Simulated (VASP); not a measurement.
# AlCr2C (P6_3/mmc) in VASP: further runs

The runs below take AlCr2C through relaxation of shape and atoms at fixed volume, with PBEsol.

All numbers are computed with VASP 6.6.1; they aren't measurements. Logs are shortened: lines on timing, memory, paths and dates and some standing lists are left out, and cuts for length are marked.

### Step 1. The cell of the first run

Symmetry: P6_3/mmc, No. 194, hexagonal system. The conventional cell has a = 2.755 Å, b = 2.755 Å, c = 12.333 Å, α = 90.00°, β = 90.00°, γ = 120.00°. Al (site symmetry -6m2) has 6 Cr at 2.58 Å and 6 Al at 2.76 Å and 6 C at 3.47 Å within 3.5 Å. Within 2.8 Å of Cr (site symmetry 3m) lie 3 C at 1.91 Å and 3 Al at 2.58 Å and 9 Cr at 2.64 to 2.76 Å. Within 2.5 Å of C (site symmetry -3m) lie 6 Cr at 1.91 Å.

### Step 2. Relaxation of shape and atoms at fixed volume, PBEsol (10.14 Å³/atom)

Contents of INCAR:

```
SYSTEM = AlCr2C
PREC = Accurate
ENCUT = 600
EDIFF = 1E-6
ISMEAR = 0
SIGMA = 0.1
LREAL = .FALSE.
LASPH = .TRUE.
NELM = 80
ALGO = Normal
ISIF = 4
LWAVE = .FALSE.
LCHARG = .FALSE.
GGA = PS
IBRION = 2
NSW = 50
EDIFFG = -0.01
```

Contents of KPOINTS:

```
Automatic mesh
0
G
  12 12 4
  0 0 0
```

Contents of POSCAR:

```
AlCr2C
1.0
    2.7553436669      0.0000000000      0.0000000000
   -1.3776718334      2.3861976117      0.0000000000
    0.0000000000      0.0000000000     12.3332990063
Al Cr C
2 4 2
Direct
    0.6666666667      0.3333333333      0.2500000000
    0.3333333333      0.6666666667      0.7500000000
    0.3333333333      0.6666666667      0.4144969714
    0.6666666667      0.3333333333      0.9144969714
    0.6666666667      0.3333333333      0.5855030286
    0.3333333333      0.6666666667      0.0855030286
    0.0000000000      0.0000000000      0.5000000000
    0.0000000000      0.0000000000      0.0000000000
```

Potentials or basis: VASP PAW PBE potentials, release 64 (Al, Cr_pv, C).

Run with:

```bash
$ cat potpaw_PBE.64/Al/POTCAR potpaw_PBE.64/Cr_pv/POTCAR potpaw_PBE.64/C/POTCAR > POTCAR
$ mpirun -np 1 vasp_std > vasp.out
```

OUTCAR:

```text
SYSTEM = AlCr2C
   PREC = Accurate
   ENCUT = 600
   EDIFF = 1E-6
   ISMEAR = 0
   LREAL = .FALSE.
   LASPH = .TRUE.
   NELM = 80
   ISIF = 4
   GGA = PS
   IBRION = 2
   NSW = 50
   EDIFFG = -0.01

 ion  position               nearest neighbor table
   1  0.667  0.333  0.250-   3 2.58   6 2.58   3 2.58   6 2.58   3 2.58   6 2.58
   2  0.333  0.667  0.750-   4 2.58   5 2.58   4 2.58   5 2.58   4 2.58   5 2.58
   3  0.333  0.667  0.414-   7 1.91   7 1.91   7 1.91   1 2.58   1 2.58   1 2.58   5 2.64   5 2.64
                             5 2.64
   4  0.667  0.333  0.914-   8 1.91   8 1.91   8 1.91   2 2.58   2 2.58   2 2.58   6 2.64   6 2.64
                             6 2.64
   5  0.667  0.333  0.586-   7 1.91   7 1.91   7 1.91   2 2.58   2 2.58   2 2.58   3 2.64   3 2.64
                             3 2.64
   6  0.333  0.667  0.086-   8 1.91   8 1.91   8 1.91   1 2.58   1 2.58   1 2.58   4 2.64   4 2.64
                             4 2.64
   7  0.000  0.000  0.500-   3 1.91   5 1.91   3 1.91   5 1.91   5 1.91   3 1.91
   8  0.000  0.000  0.000-   4 1.91   6 1.91   6 1.91   4 1.91   4 1.91   6 1.91

  LATTYP: Found a hexagonal cell.
 ALAT       =     2.7553436669
 C/A-ratio  =     4.4761381872

  Lattice vectors:

 A1 = (   2.7553436669,   0.0000000000,   0.0000000000)
 A2 = (  -1.3776718334,   2.3861976117,   0.0000000000)
 A3 = (   0.0000000000,   0.0000000000,  12.3332990063)

Analysis of symmetry for initial positions (statically):
=====================================================================
 Subroutine PRICEL returns:
 Original cell was already a primitive cell.

 Routine SETGRP: Setting up the symmetry group for a
 hexagonal supercell.

 Subroutine GETGRP returns: Found 24 space group operations
 (whereof 12 operations were pure point group operations)
 out of a pool of 24 trial point group operations.

The static configuration has the point symmetry D_3d.
 The point group associated with its full space group is D_6h.

Analysis of symmetry for dynamics (positions and initial velocities):
=====================================================================
 Subroutine PRICEL returns:
 Original cell was already a primitive cell.

 Routine SETGRP: Setting up the symmetry group for a
 hexagonal supercell.

 Subroutine GETGRP returns: Found 24 space group operations
 (whereof 12 operations were pure point group operations)
 out of a pool of 24 trial point group operations.

The dynamic configuration has the point symmetry D_3d.
 The point group associated with its full space group is D_6h.

 Subroutine INISYM returns: Found 24 space group operations
 (whereof 12 operations are pure point group operations),
 and found     1 'primitive' translations

----------------------------------------------------------------------------------------

                                     Primitive cell

  volume of cell :      81.0889

  direct lattice vectors                    reciprocal lattice vectors
     2.755343667  0.000000000  0.000000000     0.362931133  0.209538388  0.000000000
    -1.377671833  2.386197612  0.000000000     0.000000000  0.419076775  0.000000000
     0.000000000  0.000000000 12.333299006     0.000000000  0.000000000  0.081081307

  length of vectors
     2.755343667  2.755343667 12.333299006     0.419076775  0.419076775  0.081081307

  position of ions in fractional coordinates (direct lattice)
     0.666666667  0.333333333  0.250000000
     0.333333333  0.666666667  0.750000000
     0.333333333  0.666666667  0.414496971
     0.666666667  0.333333333  0.914496971
     0.666666667  0.333333333  0.585503029
     0.333333333  0.666666667  0.085503029
     0.000000000  0.000000000  0.500000000
     0.000000000  0.000000000  0.000000000

  ion indices of the primitive-cell ions
   primitive index   ion index
                 1           1
                 2           2
                 3           3
                 4           4
                 5           5
                 6           6
                 7           7
                 8           8

----------------------------------------------------------------------------------------

 KPOINTS: Automatic mesh

Automatic generation of k-mesh.
 Grid dimensions read from file:
 generate k-points for:   12   12    4

 Generating k-lattice:

  Cartesian coordinates                     Fractional coordinates (reciprocal lattice)
     0.030244261  0.017461532  0.000000000     0.083333333  0.000000000  0.000000000
     0.000000000  0.034923065  0.000000000     0.000000000  0.083333333  0.000000000
     0.000000000  0.000000000  0.020270327     0.000000000  0.000000000  0.250000000

  Length of vectors
     0.034923065  0.034923065  0.020270327

  Shift w.r.t. Gamma in fractional coordinates (k-lattice)
     0.000000000  0.000000000  0.000000000

 Subroutine IBZKPT returns following result:
 ===========================================

 Found     57 irreducible k-points:

 Following reciprocal coordinates:
            Coordinates               Weight
  0.000000  0.000000  0.000000      1.000000
  0.083333  0.000000  0.000000      6.000000
  0.166667  0.000000  0.000000      6.000000
  0.250000  0.000000  0.000000      6.000000
  0.333333  0.000000  0.000000      6.000000
  0.416667 -0.000000  0.000000      6.000000
[... 16 lines left out ...]
  0.250000  0.000000  0.250000     12.000000
  0.333333  0.000000  0.250000     12.000000
 [... further k-points ...]
   k-points           NKPTS =     57   k-points in BZ     NKDIM =     57   number of bands    NBANDS=     37
   number of dos      NEDOS =    301   number of ions     NIONS =      8
   total plane-waves  NPLWV =  57600
   dimension x,y,z NGX =    24 NGY =   24 NGZ =  100
   dimension x,y,z NGXF=    48 NGYF=   48 NGZF=  200
   ions per type =               2   4   2
   NGX,Y,Z   is equivalent  to a cutoff of  14.48, 14.48, 13.48 a.u.
   NGXF,Y,Z  is equivalent  to a cutoff of  28.96, 28.96, 26.96 a.u.
 SYSTEM =  AlCr2C
   PREC   = accura    normal or accurate (medium, high low for compatibility)
   ISTART =      0    job   : 0-new  1-cont  2-samecut
   ICHARG =      2    charge: 1-file 2-atom 10-const
   ISPIN  =      1    spin polarized calculation?
   LNONCOLLINEAR =      F non collinear calculations
   LSORBIT =      F    spin-orbit coupling
   LASPH  =      T    aspherical Exc in radial PAW
   ENCUT  =  600.0 eV  44.10 Ry    6.64 a.u.   5.50  5.50 24.63*2*pi/ulx,y,z
   NELM   =     80;   NELMIN=  2; NELMDL= -5     # of ELM steps
   EDIFF  = 0.1E-05   stopping-criterion for ELM
   LREAL  =      F    real-space projection
   EDIFFG = -.1E-01   stopping-criterion for IOM
   NSW    =     50    number of steps for IOM
   IBRION =      2    ionic relax: 0-MD 1-quasi-New 2-CG
   NFREE  =      1    steps in history (QN), initial steepest desc. (CG)
   ISIF   =      4    stress and relaxation
   ISYM   =      2    0-nonsym 1-usesym 2-fastsym
   POTIM  = 0.5000    time-step for ionic-motion
   TEBEG  =    0.0;   TEEND  =   0.0 temperature during run
   PSTRESS=    0.0 pullay stress
   NELECT =      62.0000    total number of electrons
   NUPDOWN=      -1.0000    fix difference up-down
   EMIN   =  10.00;   EMAX   =-10.00  energy-range for DOS
   EFERMI =   0.00;   METHOD = LEGACY
   ISMEAR =     0;   SIGMA  =   0.10  broadening in eV -4-tet -1-fermi 0-gaus
   EFERMI_NEDOS =   21; number of points for ismear=-14 and -15
   IALGO  =     38    algorithm
   IMIX   =      4    mixing-type and parameters
     AMIX     =   0.40;   BMIX     =  1.00
     AMIX_MAG =   1.60;   BMIX_MAG =  1.00
  volume/ion in A,a.u.               =      10.14        68.40
  Fermi-wavevector in a.u.,A,eV,Ry     =   1.496988  2.828897 30.490280  2.240972
  Thomas-Fermi vector in A             =   2.608934
   LORBIT       =      0    0 simple, 1 ext, 2 COOP (PROOUT), +10 PAW based schemes
   GGA     = PS    functional components
   LHFCALC =     F    Hartree Fock is set to
   AEXX    =    0.0000 exact exchange contribution
   IVDW    =     0    specifies the selected vdW correction
   LEPSILON=     F    determine dielectric tensor
   LRPA    =     F    only Hartree local field effects (RPA)
 conjugate gradient relaxation of ions
 non-spin polarized calculation
 Gauss-broadening in eV      SIGMA  =   0.10
  energy-cutoff  :      600.00
  volume of cell :       81.09
 maximum number of plane-waves:      2761
 NGX is ok and might be reduce to    24
   NGX = 11   NGY = 11   NGZ = 49

--------------------------------------- Ionic step        1  -------------------------------------------

 number of electron      62.0000024 magnetization

 Free energy of the ion-electron system (eV)
  ---------------------------------------------------
  ext. energy  EPLUGINS =         0.00000000
  ---------------------------------------------------
  free energy    TOTEN  =       -70.04042917 eV

  energy without entropy =      -70.01251425  energy(sigma->0) =      -70.02647171

------------------------ aborting loop because EDIFF is reached ----------------------------------------

  FORCE on cell =-STRESS in cart. coord.  units (eV):
  Direction    XX          YY          ZZ          XY          YZ          ZX
  --------------------------------------------------------------------------------------
  -------------------------------------------------------------------------------------
  Total        7.9179675      7.9179675      7.9875922      0.0000000      0.0000000      0.0000000
  in kB      156.4454199    156.4454199    157.8210841      0.0000000      0.0000000      0.0000000
  external PRESSURE =     156.9039746 kB  Pullay stress =       0.0000000 kB
[... 69 lines left out ...]
  energy  without entropy=      -70.0245437955  energy(sigma->0) =      -70.03822067

--------------------------------------- Ionic step        3  -------------------------------------------

 number of electron      62.0000011 magnetization

 Free energy of the ion-electron system (eV)
  ---------------------------------------------------
  ext. energy  EPLUGINS =         0.00000000
  ---------------------------------------------------
  free energy    TOTEN  =       -70.05358982 eV

  energy without entropy =      -70.02603412  energy(sigma->0) =      -70.03981197

 E-fermi :  10.9967     XC(G=0): -13.0554

 val. band max:       10.9872226897   @ k =   0.3333   0.0000   0.0000
 cond. band min:      11.0110013871   @ k =   0.1667   0.0833   0.2500
 fundamental gap:      0.0237786974
 Fermi energy:        10.9966943377

 k-point     1 :       0.0000    0.0000    0.0000
  band No.  band energies     occupation
      1     -32.2903      2.00000
      2     -32.2876      2.00000
      3     -31.9751      2.00000
      4     -31.9751      2.00000
      5     -31.9750      2.00000
      6     -31.9750      2.00000
[... 949 lines left out ...]
     36      11.9047      0.00000
     37      12.0575      0.00000

 [... further k-points ...]

------------------------ aborting loop because EDIFF is reached ----------------------------------------

  FORCE on cell =-STRESS in cart. coord.  units (eV):
  Direction    XX          YY          ZZ          XY          YZ          ZX
  --------------------------------------------------------------------------------------
  -------------------------------------------------------------------------------------
  Total        7.1328109      7.1328109      7.2311544      0.0000000     -0.0000000      0.0000000
  in kB      140.9320759    140.9320759    142.8751739      0.0000000     -0.0000000      0.0000000
  external PRESSURE =     141.5797752 kB  Pullay stress =       0.0000000 kB
[... 23 lines left out ...]
  FREE ENERGIE OF THE ION-ELECTRON SYSTEM (eV)
  ---------------------------------------------------
  free  energy   TOTEN  =       -70.0535898157 eV

  energy  without entropy=      -70.0260341189  energy(sigma->0) =      -70.03981197

 reached required accuracy - stopping structural energy minimisation
```

It took 4.7 min on 1 thread of AMD EPYC 9R45 (Zen 5), shared host; peak memory 0.32 GiB.

Results:

- Free energy: -70.0536 eV
- Energy gained by relaxing: 1.6 meV/atom
- Ionic steps: 3
- Pressure after relaxing: 14.2 GPa
- Band gap on the k mesh: zero (bands 31 and 32 overlap by 0.91 eV)

The path:
```csv
step,energy change (eV),largest force (eV/Å),pressure (GPa),volume (Å³)
1,0.0000,0.4320,15.69,81.09
2,-0.0115,0.1535,13.67,81.09
3,-0.0132,0.0003,14.16,81.09
```

Final structure:
```yaml
crystal:
  lattice:
    - [2.75506, 0.00000, 0.00000]
    - [-1.37753, 2.38595, 0.00000]
    - [0.00000, 0.00000, 12.33583]
  atoms:
    - { symbol: Al, position: [0.66667, 0.33333, 0.25000] }
    - { symbol: Al, position: [0.33333, 0.66667, 0.75000] }
    - { symbol: Cr, position: [0.33333, 0.66667, 0.41326] }
    - { symbol: Cr, position: [0.66667, 0.33333, 0.91326] }
    - { symbol: Cr, position: [0.66667, 0.33333, 0.58674] }
    - { symbol: Cr, position: [0.33333, 0.66667, 0.08674] }
    - { symbol: C, position: [0.00000, 0.00000, 0.50000] }
    - { symbol: C, position: [0.00000, 0.00000, 0.00000] }
```

Caveat: the PAW data sets were made with another functional, which shifts forces and pressure a little; the run has no spin polarisation.

[end of part 1 of 2]

The gap in the log of VASP goes by the Fermi energy; the results here count the filled bands.